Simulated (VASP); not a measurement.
Here is a VASP 6.6.1 calculation.

The input INCAR:

```
SYSTEM = Sn5As3
ALGO = Normal ; EDIFF = 1E-6
ENCUT = 500 ; GGA = PE
GGA_COMPAT = .FALSE. ; ISIF = 2
ISMEAR = 0 ; LASPH = .TRUE.
LCHARG = .FALSE. ; LREAL = .FALSE.
LWAVE = .FALSE. ; NBANDS = 52
NELM = 120 ; PREC = Accurate
SIGMA = 0.2
```

Contents of KPOINTS:

```
k-points
0
G
  3 3 3
  0 0 0
```

Contents of POSCAR:

```
Sn5As3
1.0
    7.8700151956      0.0000000037      0.0000000000
   -3.9350076010      6.8156330857      0.0000000000
    0.0000000000      0.0000000000      6.3720387504
Sn As
5 3
Direct
    0.8569392872      0.1430607128      0.5000000000
    0.8569392872      0.7138785744      0.5000000000
    0.2861214256      0.1430607128      0.5000000000
    0.6666666667      0.3333333333      0.7596944258
    0.6666666667      0.3333333333      0.2403055742
    0.4416986938      0.5583013062      0.5000000000
    0.4416986938      0.8833973876      0.5000000000
    0.1166026124      0.5583013062      0.5000000000
```

Potentials or basis: VASP PAW PBE potentials, release 64 (Sn_d, As).

The run is started by

```sh
$ cat potpaw_PBE.64/Sn_d/POTCAR potpaw_PBE.64/As/POTCAR > POTCAR
$ mpirun -np 1 vasp_std > vasp.out
```

Problem. What does it give for the pressure?

Solution. 0.0 GPa.

Problem. What does it give for the band gap on the k mesh?

Solution. Zero (an odd number of electrons rules out a gap without spin polarisation).

Problem. Estimate the largest force.

Solution. 0.025 eV/Å.

Forces on the atoms (eV/Å):
```
Sn  -0.006  0.004  0.000
Sn   0.000 -0.007  0.000
Sn   0.006  0.004  0.000
Sn   0.000  0.000  0.003
Sn   0.000  0.000 -0.003
As   0.021 -0.012  0.000
As   0.000  0.025  0.000
As  -0.021 -0.012  0.000
```

Caveat: spin-orbit coupling is left out, which moves the levels of the heavy elements.

Time and hardware: the PBE single point behind this (8 atoms in its input) needed 2.1 min of wall time on one MPI rank of Intel Xeon 8481C. The host was shared with other jobs.
